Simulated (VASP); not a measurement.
ZnS:

```
Zn S
1.0
     3.84578    0.00000    0.00000
    -1.92289    3.33054    0.00000
     0.00000    0.00000    6.30402
Zn S
2 2
Direct
  0.33333 0.66667 0.00520
  0.66667 0.33333 0.50520
  0.33333 0.66667 0.37980
  0.66667 0.33333 0.87980
```

* Program: VASP 6.6.1
* Task: relaxation of cell and atoms
* Functional: r2SCAN
* Potentials or basis: VASP PAW PBE potentials, release 64 (Zn, S)
* Cutoff: 600 eV
* k mesh: 12 × 12 × 4
* Occupations: fermi-dirac, width 0.02 eV
* Spin: no spin polarisation

At the start: pressure -2.2 GPa; volume 20.19 Å³/atom.

Q: Where does the relaxation end?

A: Over 7 steps the energy falls by 4.6 meV/atom and the volume is 19.58 Å³/atom (-3.0 %); space group P6_3mc (No. 186, to 0.1 Å) before and after.

The path:
| step | energy change (eV) | largest force (eV/Å) | pressure (GPa) | volume (Å³) |
| --- | --- | --- | --- | --- |
| 1 | 0.0000 | 0.0131 | -2.22 | 80.75 |
| 2 | -0.0167 | 0.0204 | 0.84 | 77.52 |
| 3 | -0.0184 | 0.0122 | 0.13 | 78.25 |
| 4 | -0.0183 | 0.0107 | -0.03 | 78.39 |
| 5 | -0.0184 | 0.0112 | -0.02 | 78.34 |
| 6 | -0.0184 | 0.0078 | 0.00 | 78.34 |
| 7 | -0.0184 | 0.0020 | 0.00 | 78.33 |

Final structure:
```
Zn S
1.0
     3.80517    0.00000    0.00000
    -1.90258    3.29537    0.00000
     0.00000    0.00000    6.24648
Zn S
2 2
Direct
  0.33333 0.66667 0.00542
  0.66667 0.33333 0.50542
  0.33333 0.66667 0.37958
  0.66667 0.33333 0.87958
```

Caveat: the PAW data sets were made with another functional, which shifts forces and pressure a little.

Cost: the r2SCAN cell relaxation behind this (4 atoms in its input) took 39 min on one MPI rank of Intel Xeon 8259CL. Launch command: `mpirun -np 1 vasp_std > vasp.out`. The host was shared with other jobs, which can slow a run.
